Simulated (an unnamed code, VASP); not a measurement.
**CdGeS2 in VASP and in the unnamed code**

```
Cd Ge S
1.0
     4.83961    0.00000    0.00000
     0.00000    4.83961    0.00000
     0.00000    0.00000    3.48261
Cd Ge S
1 1 2
Direct
  0.50000 0.50000 0.50000
  0.00000 0.00000 0.00000
  0.50000 0.00000 0.00000
  0.00000 0.50000 0.00000
```

Alike in both runs: functional PBE; k mesh 4 × 4 × 6; occupations gaussian, width 0.1 eV; no spin polarisation.

The unnamed code relaxed the structure, and its values are those at the end. VASP's run is a single point on that final structure, the one shown.

|  | VASP | unnamed code |
| --- | --- | --- |
| version | VASP 6.6.1 | unnamed code |
| potentials or method | VASP PAW PBE potentials, release 64 (Cd, Ge_d, S) | scalar-relativistic, plane waves, PAW |
| plane-wave cutoff (eV) | 520 | 420 |
| valence electrons in the cell | 38 | 46 |

The unnamed code gave:

- gap on the k mesh at the Fermi level (eV): none
- pressure (GPa): 0.0

Task: What did VASP give for the same quantities?

Result: gap on the k mesh at the Fermi level (eV): none; pressure (GPa): 0.1.

A gap of «none» marks a metal or a gap that the smearing closes. VASP's potentials hold 38 valence electrons a cell and the unnamed code's 46, so a difference there can come from the potentials and not from the codes.

Cost of the runs:

|  | VASP | unnamed code |
| --- | --- | --- |
| wall time | not given | 27 s |
| run on | 1 core | 1 thread |
| processor | virtual AMD Turin | Arm Neoverse V2 |
| launch command | `mpirun -np 1 vasp_std > vasp.out` | `dft run input.yaml --threads 1 --pin off --max-ram 2048MiB --backend cpu --events-out ev --progress --plain --runs-dir out` |

Each run was timed once on a shared host, so it is rough. The unnamed code's time covers its whole relaxation, of 10 steps. The unnamed code was a development build.
